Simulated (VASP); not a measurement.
A run of VASP 6.6.1 is set up as follows.

The input INCAR:

```
SYSTEM = MgBrF
ALGO = Normal
DIPOL = 0.5 0.5 0.306
EDIFF = 1E-7
ENCUT = 520
GGA = PS
IDIPOL = 3
ISIF = 2
ISMEAR = -1
LASPH = .TRUE.
LCHARG = .FALSE.
LDIPOL = .TRUE.
LREAL = .FALSE.
LWAVE = .FALSE.
NBANDS = 15
NELM = 100
PREC = Accurate
SIGMA = 0.02
```

KPOINTS

```
k-points
0
G
  12 12 1
  0 0 0
```

The input POSCAR:

```
MgBrF
1.0
    3.3887360841      0.0000000000      0.0000000000
   -1.6943680420      2.9347315355      0.0000000000
    0.0000000000      0.0000000000     29.3741521600
Mg F Br
1 1 1
Direct
    0.3333333333      0.6666666667      0.3152667448
    0.6666666667      0.3333333333      0.3491390425
    0.6666666667      0.3333333333      0.2547696787
```

Potentials or basis: VASP PAW PBE potentials, release 64 (Mg, F, Br).

Run with:

```sh
$ cat potpaw_PBE.64/Mg/POTCAR potpaw_PBE.64/F/POTCAR potpaw_PBE.64/Br/POTCAR > POTCAR
$ mpirun -np 1 vasp_std > vasp.out
```

Predict the largest force.

0.016 eV/Å.

What does it give for the band gap on the k mesh?

1.86 eV.

Forces on the atoms (eV/Å):
```
Mg   0.000  0.000  0.001
F    0.000  0.000 -0.016
Br   0.000  0.000  0.015
```

Caveat: the PAW data sets were made with another functional, which shifts forces and pressure a little.

Cost: the PBEsol single point behind this (3 atoms in its input) took 3.1 min of wall time on one MPI rank of Intel Xeon Platinum 8259CL (Skylake/Cascade Lake). The host was shared, so the time is rough.
